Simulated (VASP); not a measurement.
# CuI in VASP: notebook

Runs on CuI. Level: PBE. Tasks: single point.

All numbers are computed with VASP 6.6.1; they aren't measurements. Logs are shortened: lines on timing, memory, paths and dates and some standing lists are left out, and cuts for length are marked.

**1. The cell of the first run**

Symmetry: I-4m2, No. 119, tetragonal system. Conventional cell: a = 4.260 Å, b = 4.260 Å, c = 6.145 Å, α = 90.00°, β = 90.00°, γ = 90.00°. Within 3.5 Å of Cu (site symmetry -4m2) lie 4 I at 2.63 Å. I (site symmetry -4m2) has 4 Cu at 2.63 Å within 3.5 Å.

**2. Single point, PBE (uniaxial x strain +2.0%)**

The input, INCAR:

```
ALGO = Normal
EDIFF = 1E-6
ENCUT = 520
GGA = PE
ISIF = 2
ISMEAR = -1
LASPH = True
LCHARG = False
LREAL = False
LWAVE = False
NBANDS = 16
NELM = 80
PREC = Accurate
SIGMA = 0.02
```

The input, KPOINTS:

```
k-points
0
Gamma
  8 8 8
```

The input, POSCAR:

```
CuI
1.0
    0.0000000000      3.0120290779      3.0120290779
    3.0722696594      0.0000000000      3.0120290779
    3.0722696594      3.0120290779      0.0000000000
Cu I
1 1
Direct
    0.0000000000      0.0000000000      0.0000000000
    0.2500000000      0.2500000000      0.2500000000
```

Potentials or basis: VASP PAW PBE potentials, release 64 (Cu, I).

On the command line:

```bash
> cat potpaw_PBE.64/Cu/POTCAR potpaw_PBE.64/I/POTCAR > POTCAR
> mpirun -np 1 vasp_std > vasp.out
```

OUTCAR:

```text
EDIFF = 1E-6
   ENCUT = 520
   GGA = PE
   ISIF = 2
   ISMEAR = -1
   LASPH = True
   LREAL = False
   NELM = 80
   PREC = Accurate

 ion  position               nearest neighbor table
   1  0.000  0.000  0.000-   2 2.63   2 2.63   2 2.63   2 2.63
   2  0.250  0.250  0.250-   1 2.63   1 2.63   1 2.63   1 2.63

  LATTYP: Found a body centered tetragonal cell.
 ALAT       =     4.2596523722
 C/A-ratio  =     1.4424978336

  Lattice vectors:

 A1 = (   3.0722696594,   0.0000000000,   3.0120290779)
 A2 = (   3.0722696594,   0.0000000000,  -3.0120290779)
 A3 = (  -3.0722696594,   3.0120290779,   0.0000000000)

Analysis of symmetry for initial positions (statically):
=====================================================================
 Subroutine PRICEL returns:
 Original cell was already a primitive cell.

 Routine SETGRP: Setting up the symmetry group for a
 body centered tetragonal supercell.

 Subroutine GETGRP returns: Found  8 space group operations
 (whereof  8 operations were pure point group operations)
 out of a pool of 16 trial point group operations.

The static configuration has the point symmetry D_2d.

Analysis of symmetry for dynamics (positions and initial velocities):
=====================================================================
 Subroutine PRICEL returns:
 Original cell was already a primitive cell.

 Routine SETGRP: Setting up the symmetry group for a
 body centered tetragonal supercell.

 Subroutine GETGRP returns: Found  8 space group operations
 (whereof  8 operations were pure point group operations)
 out of a pool of 16 trial point group operations.

The dynamic configuration has the point symmetry D_2d.

 Subroutine INISYM returns: Found  8 space group operations
 (whereof  8 operations are pure point group operations),
 and found     1 'primitive' translations

----------------------------------------------------------------------------------------

                                     Primitive cell

  volume of cell :      55.7452

  direct lattice vectors                    reciprocal lattice vectors
     0.000000000  3.012029078  3.012029078    -0.162746131  0.166001053  0.166001053
[... 75 lines left out ...]
   NGXF,Y,Z  is equivalent  to a cutoff of  24.98, 24.73, 24.73 a.u.
 SYSTEM =  unknown system
   PREC   = accura    normal or accurate (medium, high low for compatibility)
   ISTART =      0    job   : 0-new  1-cont  2-samecut
   ICHARG =      2    charge: 1-file 2-atom 10-const
   ISPIN  =      1    spin polarized calculation?
   LNONCOLLINEAR =      F non collinear calculations
   LSORBIT =      F    spin-orbit coupling
   LASPH  =      T    aspherical Exc in radial PAW
   ENCUT  =  520.0 eV  38.22 Ry    6.18 a.u.   7.92  8.00  8.00*2*pi/ulx,y,z
   NELM   =     80;   NELMIN=  2; NELMDL= -5     # of ELM steps
   EDIFF  = 0.1E-05   stopping-criterion for ELM
   LREAL  =      F    real-space projection
   EDIFFG = 0.1E-04   stopping-criterion for IOM
   NSW    =      0    number of steps for IOM
   IBRION =     -1    ionic relax: 0-MD 1-quasi-New 2-CG
   NFREE  =      0    steps in history (QN), initial steepest desc. (CG)
   ISIF   =      2    stress and relaxation
   ISYM   =      2    0-nonsym 1-usesym 2-fastsym
   POTIM  = 0.5000    time-step for ionic-motion
   TEBEG  =    0.0;   TEEND  =   0.0 temperature during run
   PSTRESS=    0.0 pullay stress
   NELECT =      18.0000    total number of electrons
   NUPDOWN=      -1.0000    fix difference up-down
   EMIN   =  10.00;   EMAX   =-10.00  energy-range for DOS
   EFERMI =   0.00;   METHOD = LEGACY
   ISMEAR =    -1;   SIGMA  =   0.02  broadening in eV -4-tet -1-fermi 0-gaus
   EFERMI_NEDOS =   21; number of points for ismear=-14 and -15
   IALGO  =     38    algorithm
   IMIX   =      4    mixing-type and parameters
     AMIX     =   0.40;   BMIX     =  1.00
     AMIX_MAG =   1.60;   BMIX_MAG =  1.00
  volume/ion in A,a.u.               =      27.87       188.09
  Fermi-wavevector in a.u.,A,eV,Ry     =   1.123129  2.122407 17.162655  1.261420
  Thomas-Fermi vector in A             =   2.259794
   LORBIT       =      0    0 simple, 1 ext, 2 COOP (PROOUT), +10 PAW based schemes
   GGA     = PE    functional components
   LHFCALC =     F    Hartree Fock is set to
   AEXX    =    0.0000 exact exchange contribution
   IVDW    =     0    specifies the selected vdW correction
   LEPSILON=     F    determine dielectric tensor
   LRPA    =     F    only Hartree local field effects (RPA)
 non-spin polarized calculation
  energy-cutoff  :      520.00
  volume of cell :       55.75
 maximum number of plane-waves:      1516
   NGX = 15   NGY = 15   NGZ = 15

 number of electron      18.0000017 magnetization

 Free energy of the ion-electron system (eV)
  ---------------------------------------------------
  ext. energy  EPLUGINS =         0.00000000
  ---------------------------------------------------
  free energy    TOTEN  =        -5.56123242 eV

  energy without entropy =       -5.56123242  energy(sigma->0) =       -5.56123242

 E-fermi :   4.8173     XC(G=0):  -8.9352

 val. band max:        4.4354730629   @ k =   0.0000   0.0000   0.0000
 cond. band min:       5.5659528941   @ k =   0.0000   0.0000   0.0000
 fundamental gap:      1.1304798312
 Fermi energy:         4.8173211580

 k-point     1 :       0.0000    0.0000    0.0000
  band No.  band energies     occupation
      1      -9.5822      2.00000
      2       0.7738      2.00000
      3       0.7983      2.00000
      4       0.7983      2.00000
      5       2.5685      2.00000
      6       2.5853      2.00000
[... 433 lines left out ...]
      3       0.5936      2.00000
      4       0.8581      2.00000
      5       2.5428      2.00000
      6       2.6003      2.00000
[... 8 lines left out ...]
     15      13.9641      0.00000
     16      14.7312      0.00000

 [... further k-points ...]
[... 5 lines left out ...]
  --------------------------------------------------------------------------------------
  -------------------------------------------------------------------------------------
  Total        0.0118982      0.1356822      0.1356822      0.0000000      0.0000000     -0.0000000
  in kB        0.3419665      3.8996507      3.8996507      0.0000000      0.0000000     -0.0000000
  external PRESSURE =       2.7137560 kB  Pullay stress =       0.0000000 kB

 VOLUME and BASIS-vectors are now :
 -----------------------------------------------------------------------------
  energy-cutoff  :      520.00
  volume of cell :       55.75
      direct lattice vectors                 reciprocal lattice vectors
     0.000000000  3.012029078  3.012029078    -0.162746131  0.166001053  0.166001053
     3.072269659  0.000000000  3.012029078     0.162746131 -0.166001053  0.166001053
     3.072269659  3.012029078  0.000000000     0.162746131  0.166001053 -0.166001053

 POSITION                                       TOTAL-FORCE (eV/Angst)
 -----------------------------------------------------------------------------------
      0.00000      0.00000      0.00000         0.000000      0.000000      0.000000
      1.53613      1.50601      1.50601        -0.000000     -0.000000     -0.000000
 -----------------------------------------------------------------------------------
    total drift:                               -0.000002     -0.000001     -0.000001

  FREE ENERGIE OF THE ION-ELECTRON SYSTEM (eV)
  ---------------------------------------------------
  free  energy   TOTEN  =        -5.5612324172 eV

  energy  without entropy=       -5.5612324172  energy(sigma->0) =       -5.56123242
```

OSZICAR:

```text
N       E                     dE             d eps       ncg     rms          rms(c)
DAV:   1     0.101755568329E+03    0.10176E+03   -0.78314E+03  1888   0.119E+03
DAV:   2     0.109613962032E+01   -0.10066E+03   -0.91833E+02  2008   0.228E+02
DAV:   3    -0.556179298087E+01   -0.66579E+01   -0.65815E+01  2496   0.649E+01
DAV:   4    -0.577436826998E+01   -0.21258E+00   -0.21251E+00  2648   0.104E+01
DAV:   5    -0.577828047952E+01   -0.39122E-02   -0.39122E-02  2704   0.137E+00    0.525E+00
DAV:   6    -0.570355481260E+01    0.74726E-01   -0.26475E+00  1960   0.436E+01    0.340E+00
DAV:   7    -0.556199754078E+01    0.14156E+00   -0.63528E-01  2024   0.261E+01    0.168E+00
DAV:   8    -0.556323558563E+01   -0.12380E-02   -0.33003E-02  3024   0.252E+00    0.430E-01
DAV:   9    -0.556104554891E+01    0.21900E-02   -0.86980E-03  2360   0.273E+00    0.121E-01
DAV:  10    -0.556122503191E+01   -0.17948E-03   -0.54209E-04  2392   0.191E-01    0.404E-02
DAV:  11    -0.556123225619E+01   -0.72243E-05   -0.17574E-04  2376   0.368E-01    0.265E-02
DAV:  12    -0.556123295089E+01   -0.69470E-06   -0.14783E-05  3024   0.409E-02    0.223E-02
DAV:  13    -0.556123155932E+01    0.13916E-05   -0.46727E-06  2424   0.662E-02    0.671E-03
DAV:  14    -0.556123241722E+01   -0.85790E-06   -0.31384E-06  2552   0.359E-02
   1 F= -.55612324E+01 E0= -.55612324E+01  d E =-.179616E-10
```

It took 16 s on 1 thread of Intel Xeon 6975P-C (Granite Rapids), shared host; peak memory 0.21 GiB.

Results:

```
Free energy            : -5.5612 eV
Pressure               : 0.3 GPa
Band gap on the k mesh : 1.13 eV
```

Stress tensor (GPa, compression positive):
```
0.03 0.00 0.00
0.00 0.39 0.00
0.00 0.00 0.39
```

Caveat: the cell differs from its parent crystal (uniaxial x strain +2.0%); spin-orbit coupling is left out, which moves the levels of the heavy elements.

**3. Single point, PBE (epitaxial 111 strain -1.0%)**

The input, INCAR:

```
  PREC = Accurate
  ENCUT = 520
  EDIFF = 1E-6
  ISMEAR = -1
  SIGMA = 0.02
  LREAL = F
  LASPH = T
  NELM = 80
  ALGO = Normal
  ISIF = 2
  LWAVE = F
  LCHARG = F
  GGA = PE
  NBANDS = 16
```

The input, KPOINTS:

```
regular mesh
0
Gamma
  8 8 8
```

The input, POSCAR:

```
CuI
1.0
    0.0359689788      3.0178777659      3.0178777659
    3.0178777659      0.0359689788      3.0178777659
    3.0178777659      3.0178777659      0.0359689788
Cu I
1 1
Direct
    0.0013850036      0.0013850036      0.0013850036
    0.2486149964      0.2486149964      0.2486149964
```

Potentials or basis: VASP PAW PBE potentials, release 64 (Cu, I).

On the command line:

```bash
> cat potpaw_PBE.64/Cu/POTCAR potpaw_PBE.64/I/POTCAR > POTCAR
> mpirun -np 1 vasp_std > vasp.out
```

It took 17 s on 1 thread of Intel Xeon 6975P-C (Granite Rapids), shared host; peak memory 0.21 GiB.

The run converged. Its results:

```yaml
Free_energy: -5.5490 eV
Pressure: 1.7 GPa
Band_gap_on_the_k_mesh: 1.22 eV
```

Stress tensor (GPa, compression positive):
```
 1.70 -0.27 -0.27
-0.27  1.70 -0.27
-0.27 -0.27  1.70
```

Levels at points of the mesh, in eV from the valence-band top:
```tsv
k point	band 5	band 6	band 7	band 8	band 9	band 10	band 11	band 12	band 13	band 14
(0.00, 0.00, 0.00)	-1.99	-1.99	-0.03	0.00	0.00	1.22	4.70	4.90	4.90	8.22
(0.50, 0.00, 0.00)	-1.97	-1.95	-1.91	-0.81	-0.74	2.14	5.34	5.36	7.43	9.27
(0.50, 0.50, 0.00)	-2.02	-1.93	-1.90	-1.63	-1.60	2.62	2.91	9.36	9.89	9.96
(0.50, 0.50, 0.50)	-1.97	-1.97	-1.93	-0.76	-0.76	2.30	5.47	5.47	7.47	9.17
```

Caveat: the cell differs from its parent crystal (epitaxial 111 strain -1.0%); spin-orbit coupling is left out, which moves the levels of the heavy elements.
